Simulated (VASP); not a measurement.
# La (P6_3/mmc) in VASP: relaxation of cell and atoms with PBE

Aim: the relaxation of cell and atoms of La with PBE.

Everything below comes from runs of VASP 6.6.1. Logs are shortened: lines on timing, memory, paths and dates and some standing lists are left out, and cuts for length are marked.

## Step 1: The cell of the first run

It takes space group P6_3/mmc (No. 194, hexagonal). Conventional cell: a = 3.751 Å, b = 3.751 Å, c = 6.127 Å, α = 90.00°, β = 90.00°, γ = 120.00°. Within 4.9 Å of La (site symmetry -6m2) lie 12 La at 3.75 Å.

## Step 2: Relaxation of cell and atoms, PBE

Input file INCAR:

```
ALGO = Normal
EDIFF = 1E-7
EDIFFG = -0.03
ENCUT = 500
GGA = PE
GGA_COMPAT = F
IBRION = 2
ISIF = 3
ISMEAR = 0
LASPH = T
LCHARG = F
LMAXMIX = 6
LREAL = F
LWAVE = F
NELM = 200
NELMIN = 4
NSW = 80
PREC = Accurate
SIGMA = 0.05
```

Input file KPOINTS:

```
k-points
0
Gamma
  6 6 4
```

Input file POSCAR:

```
La
1.0
    3.7509925602      0.0000000000      0.0000000000
   -1.8754962801      3.2484548466      0.0000000000
    0.0000000000      0.0000000000      6.1266211817
La
2
Direct
    0.3333333333      0.6666666667      0.7500000000
    0.6666666667      0.3333333333      0.2500000000
```

Potentials or basis: VASP PAW PBE potentials, release 64 (La).

Started as:

```bash
> cat potpaw_PBE.64/La/POTCAR > POTCAR
> mpirun -np 1 vasp_std > vasp.out
```

OUTCAR:

```text
EDIFF = 1E-7
   EDIFFG = -0.03
   ENCUT = 500
   GGA = PE
   IBRION = 2
   ISIF = 3
   ISMEAR = 0
   LASPH = T
   LREAL = F
   NELM = 200
   NELMIN = 4
   NSW = 80
   PREC = Accurate

 ion  position               nearest neighbor table
   1  0.333  0.667  0.750-
   2  0.667  0.333  0.250-

  LATTYP: Found a hexagonal cell.
 ALAT       =     3.7509925602
 C/A-ratio  =     1.6333333333

  Lattice vectors:

 A1 = (   3.7509925602,   0.0000000000,   0.0000000000)
 A2 = (  -1.8754962801,   3.2484548466,   0.0000000000)
 A3 = (   0.0000000000,   0.0000000000,   6.1266211817)

Analysis of symmetry for initial positions (statically):
=====================================================================
 Subroutine PRICEL returns:
 Original cell was already a primitive cell.

 Routine SETGRP: Setting up the symmetry group for a
 hexagonal supercell.

 Subroutine GETGRP returns: Found 24 space group operations
 (whereof 12 operations were pure point group operations)
 out of a pool of 24 trial point group operations.

The static configuration has the point symmetry D_3d.
 The point group associated with its full space group is D_6h.

Analysis of symmetry for dynamics (positions and initial velocities):
=====================================================================
 Subroutine PRICEL returns:
 Original cell was already a primitive cell.

 Routine SETGRP: Setting up the symmetry group for a
 hexagonal supercell.

 Subroutine GETGRP returns: Found 24 space group operations
 (whereof 12 operations were pure point group operations)
 out of a pool of 24 trial point group operations.

The dynamic configuration has the point symmetry D_3d.
 The point group associated with its full space group is D_6h.

 Subroutine INISYM returns: Found 24 space group operations
 (whereof 12 operations are pure point group operations),
 and found     1 'primitive' translations

----------------------------------------------------------------------------------------

                                     Primitive cell

  volume of cell :      74.6525

  direct lattice vectors                    reciprocal lattice vectors
     3.750992560  0.000000000  0.000000000     0.266596103  0.153919332  0.000000000
    -1.875496280  3.248454847  0.000000000     0.000000000  0.307838664  0.000000000
     0.000000000  0.000000000  6.126621182     0.000000000  0.000000000  0.163222104

  length of vectors
     3.750992560  3.750992560  6.126621182     0.307838664  0.307838664  0.163222104

  position of ions in fractional coordinates (direct lattice)
     0.333333333  0.666666667  0.750000000
     0.666666667  0.333333333  0.250000000

  ion indices of the primitive-cell ions
   primitive index   ion index
                 1           1
                 2           2

----------------------------------------------------------------------------------------

 KPOINTS: k-points

Automatic generation of k-mesh.
 Grid dimensions read from file:
 generate k-points for:    6    6    4

 Generating k-lattice:

  Cartesian coordinates                     Fractional coordinates (reciprocal lattice)
     0.044432684  0.025653222  0.000000000     0.166666667  0.000000000  0.000000000
     0.000000000  0.051306444  0.000000000     0.000000000  0.166666667  0.000000000
     0.000000000  0.000000000  0.040805526     0.000000000  0.000000000  0.250000000

  Length of vectors
     0.051306444  0.051306444  0.040805526

  Shift w.r.t. Gamma in fractional coordinates (k-lattice)
     0.000000000  0.000000000  0.000000000

 Subroutine IBZKPT returns following result:
 ===========================================

 Found     21 irreducible k-points:

 Following reciprocal coordinates:
            Coordinates               Weight
  0.000000  0.000000  0.000000      1.000000
  0.166667  0.000000  0.000000      6.000000
  0.333333  0.000000  0.000000      6.000000
  0.500000  0.000000  0.000000      3.000000
  0.166667  0.166667  0.000000      6.000000
  0.333333  0.166667  0.000000     12.000000
[... 13 lines left out ...]
  0.333333  0.166667  0.500000     12.000000
  0.333333  0.333333  0.500000      2.000000
   k-points           NKPTS =     21   k-points in BZ     NKDIM =     21   number of bands    NBANDS=     15
   number of dos      NEDOS =    301   number of ions     NIONS =      2
   total plane-waves  NPLWV =  37632
   dimension x,y,z NGX =    28 NGY =   28 NGZ =   48
   dimension x,y,z NGXF=    56 NGYF=   56 NGZF=   96
   ions per type =               2
   NGX,Y,Z   is equivalent  to a cutoff of  12.41, 12.41, 13.02 a.u.
   NGXF,Y,Z  is equivalent  to a cutoff of  24.82, 24.82, 26.05 a.u.
 SYSTEM =  unknown system
   PREC   = accura    normal or accurate (medium, high low for compatibility)
   ISTART =      0    job   : 0-new  1-cont  2-samecut
   ICHARG =      2    charge: 1-file 2-atom 10-const
   ISPIN  =      1    spin polarized calculation?
   LNONCOLLINEAR =      F non collinear calculations
   LSORBIT =      F    spin-orbit coupling
   LASPH  =      T    aspherical Exc in radial PAW
   ENCUT  =  500.0 eV  36.75 Ry    6.06 a.u.   6.84  6.84 11.17*2*pi/ulx,y,z
   NELM   =    200;   NELMIN=  4; NELMDL= -5     # of ELM steps
   EDIFF  = 0.1E-06   stopping-criterion for ELM
   LREAL  =      F    real-space projection
   EDIFFG = -.3E-01   stopping-criterion for IOM
   NSW    =     80    number of steps for IOM
   IBRION =      2    ionic relax: 0-MD 1-quasi-New 2-CG
   NFREE  =      1    steps in history (QN), initial steepest desc. (CG)
   ISIF   =      3    stress and relaxation
   ISYM   =      2    0-nonsym 1-usesym 2-fastsym
   POTIM  = 0.5000    time-step for ionic-motion
   TEBEG  =    0.0;   TEEND  =   0.0 temperature during run
   PSTRESS=    0.0 pullay stress
   NELECT =      22.0000    total number of electrons
   NUPDOWN=      -1.0000    fix difference up-down
   EMIN   =  10.00;   EMAX   =-10.00  energy-range for DOS
   EFERMI =   0.00;   METHOD = LEGACY
   ISMEAR =     0;   SIGMA  =   0.05  broadening in eV -4-tet -1-fermi 0-gaus
   EFERMI_NEDOS =   21; number of points for ismear=-14 and -15
   IALGO  =     38    algorithm
   IMIX   =      4    mixing-type and parameters
     AMIX     =   0.40;   BMIX     =  1.00
     AMIX_MAG =   1.60;   BMIX_MAG =  1.00
  volume/ion in A,a.u.               =      37.33       251.89
  Fermi-wavevector in a.u.,A,eV,Ry     =   1.089434  2.058732 16.148307  1.186867
  Thomas-Fermi vector in A             =   2.225637
   LORBIT       =      0    0 simple, 1 ext, 2 COOP (PROOUT), +10 PAW based schemes
   GGA     = PE    functional components
   LHFCALC =     F    Hartree Fock is set to
   AEXX    =    0.0000 exact exchange contribution
   IVDW    =     0    specifies the selected vdW correction
   LEPSILON=     F    determine dielectric tensor
   LRPA    =     F    only Hartree local field effects (RPA)
 conjugate gradient relaxation of ions
 non-spin polarized calculation
 Gauss-broadening in eV      SIGMA  =   0.05
  energy-cutoff  :      500.00
  volume of cell :       74.65
 maximum number of plane-waves:      1926
 NGX is ok and might be reduce to    28

--------------------------------------- Ionic step        1  -------------------------------------------

 number of electron      21.9999998 magnetization

 Free energy of the ion-electron system (eV)
  ---------------------------------------------------
  ext. energy  EPLUGINS =         0.00000000
  ---------------------------------------------------
  free energy    TOTEN  =        -9.70456317 eV

  energy without entropy =       -9.69913334  energy(sigma->0) =       -9.70184825

------------------------ aborting loop because EDIFF is reached ----------------------------------------

  FORCE on cell =-STRESS in cart. coord.  units (eV):
  Direction    XX          YY          ZZ          XY          YZ          ZX
  --------------------------------------------------------------------------------------
  -------------------------------------------------------------------------------------
  Total        0.1345587      0.1345587      0.1576633      0.0000000      0.0000000      0.0000000
  in kB        2.8878740      2.8878740      3.3837405      0.0000000      0.0000000      0.0000000
  external PRESSURE =       3.0531628 kB  Pullay stress =       0.0000000 kB

 VOLUME and BASIS-vectors are now :
 -----------------------------------------------------------------------------
  energy-cutoff  :      500.00
  volume of cell :       74.65
      direct lattice vectors                 reciprocal lattice vectors
     3.750992560  0.000000000  0.000000000     0.266596103  0.153919332  0.000000000
    -1.875496280  3.248454847  0.000000000     0.000000000  0.307838664  0.000000000
     0.000000000  0.000000000  6.126621182     0.000000000  0.000000000  0.163222104

 POSITION                                       TOTAL-FORCE (eV/Angst)
 -----------------------------------------------------------------------------------
     -0.00000      2.16564      4.59497         0.000000     -0.000000      0.000000
      1.87550      1.08282      1.53166        -0.000000      0.000000      0.000000
 -----------------------------------------------------------------------------------
    total drift:                               -0.000000      0.000000     -0.000000

  FREE ENERGIE OF THE ION-ELECTRON SYSTEM (eV)
  ---------------------------------------------------
  free  energy   TOTEN  =        -9.7045631679 eV

  energy  without entropy=       -9.6991333372  energy(sigma->0) =       -9.70184825

--------------------------------------- Ionic step        2  -------------------------------------------

 number of electron      21.9999999 magnetization

 Free energy of the ion-electron system (eV)
  ---------------------------------------------------
  ext. energy  EPLUGINS =         0.00000000
  ---------------------------------------------------
  free energy    TOTEN  =        -9.70534972 eV

  energy without entropy =       -9.69982469  energy(sigma->0) =       -9.70258720

 E-fermi :   7.6731     XC(G=0):  -9.5000

 val. band max:        7.6643631564   @ k =   0.3333   0.1667   0.5000
 cond. band min:       7.7341892878   @ k =   0.1667   0.0000   0.5000
 fundamental gap:      0.0698261314
 Fermi energy:         7.6731283911

 k-point     1 :       0.0000    0.0000    0.0000
  band No.  band energies     occupation
      1     -25.1728      2.00000
      2     -24.9894      2.00000
      3      -9.5097      2.00000
      4      -8.3695      2.00000
      5      -8.3695      2.00000
      6      -8.2014      2.00000
      7      -8.2014      2.00000
      8      -8.1915      2.00000
      9       4.5322      2.00000
     10       5.9874      2.00000
     11       8.7805      0.00000
     12       9.0498      0.00000
     13       9.0498      0.00000
     14       9.2323      0.00000
     15       9.3022      0.00000

 k-point     2 :       0.1667    0.0000    0.0000
  band No.  band energies     occupation
      1     -25.1321      2.00000
      2     -24.9697      2.00000
      3      -9.4014      2.00000
      4      -8.6430      2.00000
      5      -8.4767      2.00000
      6      -8.4517      2.00000
      7      -8.2401      2.00000
      8      -8.2346      2.00000
      9       5.1998      2.00000
     10       6.5536      2.00000
     11       8.0136      0.00000
     12       8.4587      0.00000
     13       8.7531      0.00000
     14       9.0395      0.00000
     15       9.2691      0.00000
[... 311 lines left out ...]
      3      -9.3475      2.00000
      4      -9.3475      2.00000
      5      -8.7432      2.00000
      6      -8.7432      2.00000
      7      -8.4504      2.00000
      8      -8.4504      2.00000
      9       6.5366      2.00000
     10       6.5366      2.00000
     11       7.6644      1.19580
     12       7.6644      1.19580
     13       8.6409      0.00000
     14       8.6409      0.00000
     15       9.2541      0.00000

 k-point    21 :       0.3333    0.3333    0.5000
  band No.  band energies     occupation
      1     -24.9428      2.00000
      2     -24.9428      2.00000
      3      -9.2548      2.00000
      4      -9.2548      2.00000
      5      -9.0033      2.00000
      6      -9.0033      2.00000
      7      -8.4262      2.00000
      8      -8.4262      2.00000
      9       7.0928      2.00000
     10       7.0928      2.00000
     11       7.4813      2.00000
     12       7.4813      2.00000
     13       8.6297      0.00000
     14       8.6297      0.00000
     15       9.2027      0.00000

------------------------ aborting loop because EDIFF is reached ----------------------------------------

  FORCE on cell =-STRESS in cart. coord.  units (eV):
  Direction    XX          YY          ZZ          XY          YZ          ZX
  --------------------------------------------------------------------------------------
  -------------------------------------------------------------------------------------
  Total        0.0075414      0.0075414      0.0147914      0.0000000     -0.0000000     -0.0000000
  in kB        0.1601977      0.1601977      0.3142039      0.0000000     -0.0000000     -0.0000000
  external PRESSURE =       0.2115331 kB  Pullay stress =       0.0000000 kB

 VOLUME and BASIS-vectors are now :
 -----------------------------------------------------------------------------
  energy-cutoff  :      500.00
  volume of cell :       75.42
      direct lattice vectors                 reciprocal lattice vectors
     3.763167284  0.000000000  0.000000000     0.265733603  0.153421367 -0.000000000
    -1.881583642  3.258998467  0.000000000    -0.000000000  0.306842734 -0.000000000
     0.000000000  0.000000000  6.149921012     0.000000000  0.000000000  0.162603714

 POSITION                                       TOTAL-FORCE (eV/Angst)
 -----------------------------------------------------------------------------------
     -0.00000      2.17267      4.61244         0.000000     -0.000000      0.000000
      1.88158      1.08633      1.53748        -0.000000      0.000000      0.000000
 -----------------------------------------------------------------------------------
    total drift:                               -0.000000      0.000000     -0.000000

  FREE ENERGIE OF THE ION-ELECTRON SYSTEM (eV)
  ---------------------------------------------------
  free  energy   TOTEN  =        -9.7053497172 eV

  energy  without entropy=       -9.6998246899  energy(sigma->0) =       -9.70258720

 reached required accuracy - stopping structural energy minimisation
```

Run time: 2.1 min. Hardware: 1 thread of Intel Xeon 8481C, shared host; peak memory 0.2 GiB.

What came out:

```yaml
Free_energy: -9.7053 eV
Relaxed_volume: 37.71 Å³/atom
Relaxed_cell: a = 3.763 Å, b = 3.763 Å, c = 6.150 Å, α = 90.00°, β = 90.00°, γ = 120.00°
Space_group_after_relaxing_to_0.1_Å: P6_3/mmc (No. 194)
Energy_gained_by_relaxing: 0.4 meV/atom
Ionic_steps: 2
Pressure_after_relaxing: 0.0 GPa
Band_gap_on_the_k_mesh: zero (bands 11 and 12 overlap by 1.46 eV)
```

Step by step:
```csv
step,energy change (eV),largest force (eV/Å),pressure (GPa),volume (Å³)
1,0.0000,0.0000,0.31,74.65
2,-0.0008,0.0000,0.02,75.42
```

Final structure:
```xyz
2
Lattice="3.7632 0.0000 0.0000 -1.8816 3.2590 0.0000 0.0000 0.0000 6.1499" Properties=species:S:1:pos:R:3 pbc="T T T"
La    0.0000    2.1727    4.6124
La    1.8816    1.0863    1.5375
```

Caveat: spin-orbit coupling is left out, which moves the levels of the heavy elements.

The gap in the log of VASP goes by the Fermi energy; the results here count the filled bands.